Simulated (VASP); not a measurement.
# WS2 (R3m) in VASP: notebook

The runs below take WS2 through single point, relaxation of shape and atoms at fixed volume, with PBE+D3(BJ).

Program: VASP 6.6.1. These are calculated values, not measurements. Logs are shortened: lines on timing, memory, paths and dates and some standing lists are left out, and cuts for length are marked.

## 1. The cell of the first run

The structure is trigonal, space group R3m (No. 160). Conventional cell: a = 3.180 Å, b = 3.180 Å, c = 19.645 Å, α = 90.00°, β = 90.00°, γ = 120.00°. W (site symmetry 3m) has 6 S at 2.42 Å and 6 W at 3.18 Å within 3.2 Å. S (site symmetry 3m) has 3 W at 2.42 Å and 7 S at 3.14 to 3.18 Å within 3.2 Å. S (site symmetry 3m) has 3 W at 2.42 Å and 7 S at 3.14 to 3.18 Å within 3.2 Å.

## 2. Single point, PBE+D3(BJ) (19.11 Å³/atom)

Contents of INCAR:

```
ALGO = Normal
EDIFF = 1E-6
ENCUT = 520
GGA = PE
ISIF = 2
ISMEAR = 0
IVDW = 12
LASPH = T
LCHARG = F
LREAL = F
LWAVE = F
NBANDS = 20
NELM = 60
PREC = Accurate
SIGMA = 0.02
```

Contents of KPOINTS:

```
k-points
0
Gamma
  12 12 12
```

Contents of POSCAR:

```
WS2
1.0
    1.5898617805      0.9179071270      6.5484559777
   -1.5898617805      0.9179071270      6.5484559777
    0.0000000000     -1.8358142538      6.5484559777
W S
1 2
Direct
    0.0006734070      0.0006734070      0.0006734070
    0.2540149985      0.2540149985      0.2540149985
    0.4140115945      0.4140115945      0.4140115945
```

Potentials or basis: VASP PAW PBE potentials, release 64 (W_sv, S).

The run is started by

```sh
cat potpaw_PBE.64/W_sv/POTCAR potpaw_PBE.64/S/POTCAR > POTCAR
mpirun -np 1 vasp_std > vasp.out
```

OUTCAR:

```text
EDIFF = 1E-6
   ENCUT = 520
   GGA = PE
   ISIF = 2
   ISMEAR = 0
   IVDW = 12
   LASPH = T
   LREAL = F
   NELM = 60
   PREC = Accurate
 IVDW          = 12

 ion  position               nearest neighbor table
   1  0.001  0.001  0.001-   2 2.42   2 2.42   2 2.42   3 2.42   3 2.42   3 2.42
   2  0.254  0.254  0.254-   1 2.42   1 2.42   1 2.42
   3  0.414  0.414  0.414-   1 2.42   1 2.42   1 2.42

  LATTYP: Found a trigonal (rhomboedric) cell.
 ALAT       =     6.8009182958
 COS(alpha) =     0.8907016466

  Lattice vectors:

 A1 = (   1.5898617805,   0.9179071270,   6.5484559777)
 A2 = (  -1.5898617805,   0.9179071270,   6.5484559777)
 A3 = (   0.0000000000,  -1.8358142538,   6.5484559777)

Analysis of symmetry for initial positions (statically):
=====================================================================
 Subroutine PRICEL returns:
 Original cell was already a primitive cell.

 Routine SETGRP: Setting up the symmetry group for a
 trigonal (rhombohedral) supercell.

 Subroutine GETGRP returns: Found  6 space group operations
 (whereof  6 operations were pure point group operations)
 out of a pool of 12 trial point group operations.

The static configuration has the point symmetry C_3v.

Analysis of symmetry for dynamics (positions and initial velocities):
=====================================================================
 Subroutine PRICEL returns:
 Original cell was already a primitive cell.

 Routine SETGRP: Setting up the symmetry group for a
 trigonal (rhombohedral) supercell.

 Subroutine GETGRP returns: Found  6 space group operations
 (whereof  6 operations were pure point group operations)
 out of a pool of 12 trial point group operations.

The dynamic configuration has the point symmetry C_3v.

 Subroutine INISYM returns: Found  6 space group operations
 (whereof  6 operations are pure point group operations),
 and found     1 'primitive' translations

----------------------------------------------------------------------------------------

                                     Primitive cell

  volume of cell :      57.3388

  direct lattice vectors                    reciprocal lattice vectors
     1.589861780  0.917907127  6.548455978     0.314492748  0.181572473  0.050902584
    -1.589861780  0.917907127  6.548455978    -0.314492748  0.181572473  0.050902584
     0.000000000 -1.835814254  6.548455978     0.000000000 -0.363144945  0.050902584

[... 83 lines left out ...]
   ENCUT  =  520.0 eV  38.22 Ry    6.18 a.u.  12.65 12.65 12.65*2*pi/ulx,y,z
   NELM   =     60;   NELMIN=  2; NELMDL= -5     # of ELM steps
   EDIFF  = 0.1E-05   stopping-criterion for ELM
   LREAL  =      F    real-space projection
   EDIFFG = 0.1E-04   stopping-criterion for IOM
   NSW    =      0    number of steps for IOM
   IBRION =     -1    ionic relax: 0-MD 1-quasi-New 2-CG
   NFREE  =      0    steps in history (QN), initial steepest desc. (CG)
   ISIF   =      2    stress and relaxation
   ISYM   =      2    0-nonsym 1-usesym 2-fastsym
   POTIM  = 0.5000    time-step for ionic-motion
   TEBEG  =    0.0;   TEEND  =   0.0 temperature during run
   PSTRESS=    0.0 pullay stress
   NELECT =      26.0000    total number of electrons
   NUPDOWN=      -1.0000    fix difference up-down
   EMIN   =  10.00;   EMAX   =-10.00  energy-range for DOS
   EFERMI =   0.00;   METHOD = LEGACY
   ISMEAR =     0;   SIGMA  =   0.02  broadening in eV -4-tet -1-fermi 0-gaus
   EFERMI_NEDOS =   21; number of points for ismear=-14 and -15
   IALGO  =     38    algorithm
   IMIX   =      4    mixing-type and parameters
     AMIX     =   0.40;   BMIX     =  1.00
     AMIX_MAG =   1.60;   BMIX_MAG =  1.00
  volume/ion in A,a.u.               =      19.11       128.98
  Fermi-wavevector in a.u.,A,eV,Ry     =   1.257718  2.376742 21.522429  1.581854
  Thomas-Fermi vector in A             =   2.391363
   LORBIT       =      0    0 simple, 1 ext, 2 COOP (PROOUT), +10 PAW based schemes
   GGA     = PE    functional components
   LHFCALC =     F    Hartree Fock is set to
   AEXX    =    0.0000 exact exchange contribution
   IVDW    =    12    specifies the selected vdW correction
   LEPSILON=     F    determine dielectric tensor
   LRPA    =     F    only Hartree local field effects (RPA)
 non-spin polarized calculation
 Gauss-broadening in eV      SIGMA  =   0.02
  energy-cutoff  :      520.00
  volume of cell :       57.34
 maximum number of plane-waves:      1561
 NGX is ok and might be reduce to    54
   NGX = 25   NGY = 25   NGZ = 25

 number of electron      26.0000000 magnetization

 Free energy of the ion-electron system (eV)
  ---------------------------------------------------
  ext. energy  EPLUGINS =         0.00000000
  ---------------------------------------------------
  free energy    TOTEN  =       -23.66528953 eV

  energy without entropy =      -23.66528953  energy(sigma->0) =      -23.66528953

 E-fermi :   6.5313     XC(G=0): -10.4443

 val. band max:        6.3944463660   @ k =   0.5000   0.5000   0.5000
 cond. band min:       7.6904782585   @ k =  -0.1667   0.1667   0.0000
 fundamental gap:      1.2960318925
 Fermi energy:         6.5313383887

 k-point     1 :       0.0000    0.0000    0.0000
  band No.  band energies     occupation
      1     -68.0795      2.00000
      2     -32.3156      2.00000
      3     -32.1625      2.00000
      4     -32.1625      2.00000
      5      -8.8607      2.00000
      6      -7.0880      2.00000
[... 541 lines left out ...]
     19      14.5810      0.00000
     20      15.0259      0.00000

 [... further k-points ...]

------------------------ aborting loop because EDIFF is reached ----------------------------------------

 Edisp (eV)   -1.18429

 E8    (eV) :    -0.4975

  FORCE on cell =-STRESS in cart. coord.  units (eV):
  Direction    XX          YY          ZZ          XY          YZ          ZX
  --------------------------------------------------------------------------------------
  -------------------------------------------------------------------------------------
  Total      -0.88938    -0.88938    -0.86369     0.00000    -0.00000     0.00000
  in kB     -24.85142   -24.85142   -24.13337     0.00000    -0.00000     0.00000
  external pressure =      -24.61 kB  Pullay stress =        0.00 kB

 VOLUME and BASIS-vectors are now :
 -----------------------------------------------------------------------------
  energy-cutoff  :      520.00
  volume of cell :       57.34
      direct lattice vectors                 reciprocal lattice vectors
     1.589861780  0.917907127  6.548455978     0.314492748  0.181572473  0.050902584
    -1.589861780  0.917907127  6.548455978    -0.314492748  0.181572473  0.050902584
     0.000000000 -1.835814254  6.548455978     0.000000000 -0.363144945  0.050902584

 POSITION                                       TOTAL-FORCE (eV/Angst)
 -----------------------------------------------------------------------------------
      0.00000      0.00000      0.01323         0.000000      0.000000      0.000158
      0.00000      0.00000      4.99022         0.000000     -0.000000     -0.001545
      0.00000      0.00000      8.13341         0.000000      0.000000      0.001387
 -----------------------------------------------------------------------------------
    total drift:                                0.000000     -0.000000     -0.000018

  FREE ENERGIE OF THE ION-ELECTRON SYSTEM (eV)
  ---------------------------------------------------
  free  energy   TOTEN  =       -24.8495816463 eV

  energy  without entropy=      -24.8495816463  energy(sigma->0) =      -24.84958165
```

stdout:

```text
POSCAR found type information on POSCAR W S
 POSCAR found :  2 types and       3 ions
 scaLAPACK will be used
 LDA part: xc-table for (Slater+PW92), standard interpolation
 POSCAR, INCAR and KPOINTS ok, starting setup
 FFT: planning ... GRIDC
 FFT: planning ... GRID_SOFT
 FFT: planning ... GRID
 WAVECAR not read
 entering main loop
```

Run time: 9.7 min. Hardware: 1 thread of Intel Xeon 6975P-C (Granite Rapids), shared host; peak memory 0.49 GiB.

What came out:

```
Free energy                : -24.8496 eV
Pressure                   : -2.5 GPa
Band gap on the k mesh     : 1.30 eV (least direct gap 1.84 eV)
Dispersion energy per atom : -0.395 eV
```

Caveat: spin-orbit coupling is left out, which moves the levels of the heavy elements. A k mesh can miss the band edges.

## 3. Relaxation of shape and atoms at fixed volume, PBE+D3(BJ) (15.29 Å³/atom)

This run uses another cell than the first one, of 15.29 Å³/atom.

Contents of INCAR:

```
ALGO = Normal
EDIFF = 1E-6
EDIFFG = -0.01
ENCUT = 600
GGA = PE
IBRION = 2
ISIF = 4
ISMEAR = 0
IVDW = 12
LASPH = T
LCHARG = F
LREAL = F
LWAVE = F
NELM = 80
NSW = 50
PREC = Accurate
SIGMA = 0.02
```

KPOINTS is that of step 2.

Contents of POSCAR:

```
WS2
1.0
    1.5366059358      0.8871598507      5.6081887872
   -1.5366059358      0.8871598507      5.6081887872
    0.0000000000     -1.7743197014      5.6081887872
W S
1 2
Direct
    0.0006017654      0.0006017654      0.0006017654
    0.2415192234      0.2415192234      0.2415192234
    0.4265790110      0.4265790110      0.4265790110
```

Potentials or basis: VASP PAW PBE potentials, release 64 (W_sv, S).

The run is started by

```sh
cat potpaw_PBE.64/W_sv/POTCAR potpaw_PBE.64/S/POTCAR > POTCAR
mpirun -np 1 vasp_std > vasp.out
```

OUTCAR:

```text
EDIFF = 1E-6
   EDIFFG = -0.01
   ENCUT = 600
   GGA = PE
   IBRION = 2
   ISIF = 4
   ISMEAR = 0
   IVDW = 12
   LASPH = T
   LREAL = F
   NELM = 80
   NSW = 50
   PREC = Accurate
 IVDW          = 12

 ion  position               nearest neighbor table
   1  0.001  0.001  0.001-   2 2.36   2 2.36   2 2.36   3 2.36   3 2.36   3 2.36
   2  0.242  0.242  0.242-   1 2.36   1 2.36   1 2.36
   3  0.427  0.427  0.427-   1 2.36   1 2.36   1 2.36

  LATTYP: Found a trigonal (rhomboedric) cell.
 ALAT       =     5.8821757773
 COS(alpha) =     0.8635168580

  Lattice vectors:

 A1 = (   1.5366059358,   0.8871598507,   5.6081887872)
 A2 = (  -1.5366059358,   0.8871598507,   5.6081887872)
 A3 = (   0.0000000000,  -1.7743197014,   5.6081887872)

Analysis of symmetry for initial positions (statically):
=====================================================================
 Subroutine PRICEL returns:
 Original cell was already a primitive cell.
[... 458 lines left out ...]
--------------------------------------- Ionic step        8  -------------------------------------------

 number of electron      26.0000001 magnetization

 Free energy of the ion-electron system (eV)
  ---------------------------------------------------
  ext. energy  EPLUGINS =         0.00000000
  ---------------------------------------------------
  free energy    TOTEN  =       -23.20986337 eV

  energy without entropy =      -23.20986337  energy(sigma->0) =      -23.20986337

 E-fermi :  10.1419     XC(G=0): -11.9044

 val. band max:        9.9556089539   @ k =   0.5000   0.5000   0.5000
 cond. band min:      10.4094772780   @ k =  -0.1667   0.1667   0.0000
 fundamental gap:      0.4538683240
 Fermi energy:        10.1419026179

 k-point     1 :       0.0000    0.0000    0.0000
  band No.  band energies     occupation
      1     -65.0012      2.00000
      2     -29.3356      2.00000
      3     -29.0709      2.00000
      4     -29.0709      2.00000
      5      -6.8524      2.00000
      6      -4.0909      2.00000
[... 457 lines left out ...]
      4     -29.2417      2.00000
      5      -3.9439      2.00000
      6      -3.6215      2.00000
[... 9 lines left out ...]
     16      12.6076      0.00000
     17      14.1249      0.00000

 [... further k-points ...]

------------------------ aborting loop because EDIFF is reached ----------------------------------------

 Edisp (eV)   -1.50471

 E8    (eV) :    -0.6345
[... 26 lines left out ...]
  FREE ENERGIE OF THE ION-ELECTRON SYSTEM (eV)
  ---------------------------------------------------
  free  energy   TOTEN  =       -24.7145715127 eV

  energy  without entropy=      -24.7145715127  energy(sigma->0) =      -24.71457151

 reached required accuracy - stopping structural energy minimisation
```

CONTCAR:

```text
WS2
   1.00000000000000
     1.5421783056398273    0.8903770599368900    5.5677337472443336
    -1.5421783056398273    0.8903770599368900    5.5677337472443336
     0.0000000000000000   -1.7807541198737800    5.5677337472443336
  W               S
     1     2
Direct
     0.0005721057269991    0.0005721057269991    0.0005721057269991
     0.2397737445375210    0.2397737445375210    0.2397737445375210
     0.4283541495354776    0.4283541495354776    0.4283541495354776

  0.00000000E+00  0.00000000E+00  0.00000000E+00
  0.00000000E+00  0.00000000E+00  0.00000000E+00
  0.00000000E+00  0.00000000E+00  0.00000000E+00
```

It took 18 min on 1 thread of Intel Xeon 6975P-C (Granite Rapids), shared host; peak memory 0.47 GiB.

What came out:

| Item | Value |
| --- | --- |
| Free energy | -24.7146 eV |
| Energy gained by relaxing | 5.6 meV/atom |
| Ionic steps | 8 |
| Pressure after relaxing | 11.5 GPa |
| Band gap on the k mesh | 0.45 eV (least direct gap 1.74 eV) |
| Dispersion energy per atom | -0.502 eV |

The path:
```tsv
step	energy change (eV)	largest force (eV/Å)	pressure (GPa)	volume (Å³)
1	0.0000	0.6108	15.00	45.87
2	-0.0117	0.1761	11.18	45.87
3	-0.0134	0.0425	12.15	45.87
4	-0.0166	0.0209	11.67	45.87
5	-0.0169	0.0268	11.49	45.87
6	-0.0169	0.0282	11.48	45.87
7	-0.0169	0.0450	11.44	45.87
8	-0.0169	0.0010	11.46	45.87
```

Final structure:
```
CELL_PARAMETERS angstrom
1.54218 0.89038 5.56773
-1.54218 0.89038 5.56773
0.00000 -1.78075 5.56773
ATOMIC_POSITIONS crystal
W 0.00057 0.00057 0.00057
S 0.23977 0.23977 0.23977
S 0.42835 0.42835 0.42835
```

Levels at points of the mesh, in eV from the valence-band top:
| k point | band 10 | band 11 | band 12 | band 13 | band 14 | band 15 | band 16 | band 17 |
| --- | --- | --- | --- | --- | --- | --- | --- | --- |
| (0.00, 0.00, 0.00) | -2.71 | -2.71 | -2.03 | -0.95 | 1.73 | 1.73 | 2.33 | 2.33 |
| (0.50, 0.00, 0.00) | -4.80 | -2.97 | -2.31 | -1.95 | 2.23 | 2.25 | 3.05 | 3.57 |
| (0.50, 0.50, 0.00) | -4.48 | -4.05 | -2.69 | -2.07 | 2.13 | 2.41 | 3.06 | 4.48 |
| (0.50, 0.50, 0.50) | -3.98 | -2.56 | -2.56 | 0.00 | 1.74 | 1.74 | 2.15 | 2.15 |

Caveat: spin-orbit coupling is left out, which moves the levels of the heavy elements. A k mesh can miss the band edges.
